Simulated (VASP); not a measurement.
**Si3As: single point with PBE**

Si3As:

```
CELL_PARAMETERS angstrom
4.57029 0.00000 0.00000
-2.28514 3.95798 0.00000
0.00000 0.00000 7.76632
ATOMIC_POSITIONS crystal
Si 0.00000 0.00000 0.25000
Si 0.00000 0.00000 0.75000
Si 0.33333 0.66667 0.58236
Si 0.66667 0.33333 0.08236
Si 0.33333 0.66667 0.91764
Si 0.66667 0.33333 0.41764
As 0.33333 0.66667 0.25000
As 0.66667 0.33333 0.75000
```

| Item | Value |
| --- | --- |
| Program | VASP 6.6.1 |
| Task | single point |
| Functional | PBE |
| Potentials or basis | VASP PAW PBE potentials, release 64 (Si, As) |
| Cutoff | 500 eV |
| k mesh | 6 × 6 × 2 |
| Occupations | gaussian, width 0.1 eV |
| Spin | no spin polarisation |

```
Pressure               : -0.1 GPa
Largest force          : 0.010 eV/Å
Band gap on the k mesh : zero (bands 17 and 18 overlap by 3.89 eV)
```

Forces in eV/Å, atoms in the order of the input:
```
Si   0.000  0.000  0.000
Si   0.000  0.000  0.000
Si   0.000  0.000  0.010
Si   0.000  0.000  0.010
Si   0.000  0.000 -0.010
Si   0.000  0.000 -0.010
As   0.000  0.000  0.000
As   0.000  0.000  0.000
```

Stress tensor (GPa, compression positive):
```
-0.24  0.00  0.00
 0.00 -0.24  0.00
 0.00  0.00  0.04
```

Levels at points of the mesh, in eV from the Fermi level:
| k point | band 13 | band 14 | band 15 | band 16 | band 17 | band 18 | band 19 | band 20 | band 21 | band 22 |
| --- | --- | --- | --- | --- | --- | --- | --- | --- | --- | --- |
| (0.00, 0.00, 0.00) | -3.11 | -2.41 | -2.35 | -2.35 | -2.31 | -2.31 | -1.06 | -1.06 | 0.31 | 1.30 |
| (0.50, 0.00, 0.00) | -2.23 | -2.07 | -1.39 | -1.17 | 1.48 | 1.48 | 1.77 | 1.81 | 2.37 | 2.42 |
| (0.00, 0.00, 0.50) | -2.71 | -2.71 | -2.71 | -2.71 | -1.56 | -1.56 | 0.92 | 0.92 | 0.92 | 0.92 |
| (0.50, 0.00, 0.50) | -0.85 | -0.85 | -0.47 | -0.47 | 1.58 | 1.58 | 2.15 | 2.15 | 2.79 | 2.79 |

Wall time 56 s on 1 thread of Intel Xeon 8481C, on a shared host, peak memory 0.27 GiB.

Caveat: the k points lie up to 0.40 Å⁻¹ apart, too coarse for converged energies and pressures of a metal.
